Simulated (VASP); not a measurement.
## KPrBr4: relaxation of shape and atoms at fixed volume with PBE

KPrBr4:

```
K Pr Br
1.0
     5.20026    0.00000    0.00000
     0.00000    5.20026    0.00000
     0.00000    0.00000    7.96124
K Pr Br
1 1 4
Direct
  0.50000 0.50000 0.50000
  0.00000 0.00000 0.00000
  0.50000 0.00000 0.77838
  0.00000 0.50000 0.22162
  0.50000 0.00000 0.22162
  0.00000 0.50000 0.77838
```

| Item | Value |
| --- | --- |
| Program | VASP 6.6.1 |
| Task | relaxation of shape and atoms at fixed volume |
| Functional | PBE |
| Potentials or basis | VASP PAW PBE potentials, release 64 (K_sv, Pr_3, Br), 4f in core |
| Cutoff | 500 eV |
| k mesh | 6 × 6 × 4 |
| Occupations | gaussian, width 0.02 eV |
| Spin | no spin polarisation |
| Dipole correction | no |
| Further INCAR settings | ALGO = Normal; EDIFF = 1e-07; IBRION = 2; EDIFFG = -0.01; NSW = 50; ISIF = 4 |

The energy gained by relaxing is 1.0 meV/atom. The ionic steps are 6, the pressure after relaxing is -0.6 GPa and the band gap on the k mesh is 2.66 eV (least direct gap 2.91 eV).

Step by step:
```tsv
step	energy change (eV)	largest force (eV/Å)	pressure (GPa)	volume (Å³)
1	0.0000	0.0982	-0.87	215.29
2	-0.0018	0.0788	-0.83	215.29
3	-0.0050	0.0191	-0.70	215.29
4	-0.0019	0.1047	-0.43	215.29
5	-0.0055	0.0126	-0.63	215.29
6	-0.0061	0.0015	-0.61	215.29
```

Final structure:
```cif
data_structure
_symmetry_space_group_name_H-M 'P 1'
_symmetry_Int_Tables_number 1
_cell_length_a 5.1802
_cell_length_b 5.1802
_cell_length_c 8.0232
_cell_angle_alpha 90.000
_cell_angle_beta 90.000
_cell_angle_gamma 90.000
_cell_volume 215.29
loop_
_atom_site_label
_atom_site_type_symbol
_atom_site_fract_x
_atom_site_fract_y
_atom_site_fract_z
_atom_site_occupancy
K1 K 0.50000 0.50000 0.50000 1
Pr1 Pr 0.00000 0.00000 0.00000 1
Br1 Br 0.50000 0.00000 0.78189 1
Br2 Br 0.00000 0.50000 0.21811 1
Br3 Br 0.50000 0.00000 0.21811 1
Br4 Br 0.00000 0.50000 0.78189 1
```

Levels at points of the mesh, in eV from the valence-band top:
```tsv
k point	band 22	band 23	band 24	band 25	band 26	band 27
(0.00, 0.00, 0.00)	-0.65	-0.65	-0.54	2.66	2.85	3.88
(0.50, 0.00, 0.00)	-1.31	-1.02	-0.83	2.75	3.39	3.98
(0.50, 0.50, 0.00)	-0.60	-0.23	0.00	2.91	3.12	3.66
(0.00, 0.00, 0.50)	-0.68	-0.61	-0.61	2.73	2.86	4.91
(0.50, 0.00, 0.50)	-1.47	-1.25	-1.11	2.80	3.36	3.86
(0.50, 0.50, 0.50)	-0.62	-0.19	-0.05	2.99	3.31	3.58
```

Wall time 11 min on 1 thread of AMD EPYC 7R43 64-Core Processor (Zen 3) (shared host), peak memory 0.37 GiB.

Caveat: spin-orbit coupling is left out, which moves the levels of the heavy elements; the 4f electrons are frozen in the core, so they carry no moment and show no levels. Spin polarisation is off, so any magnetic state and its effect on volume and gap are missing.
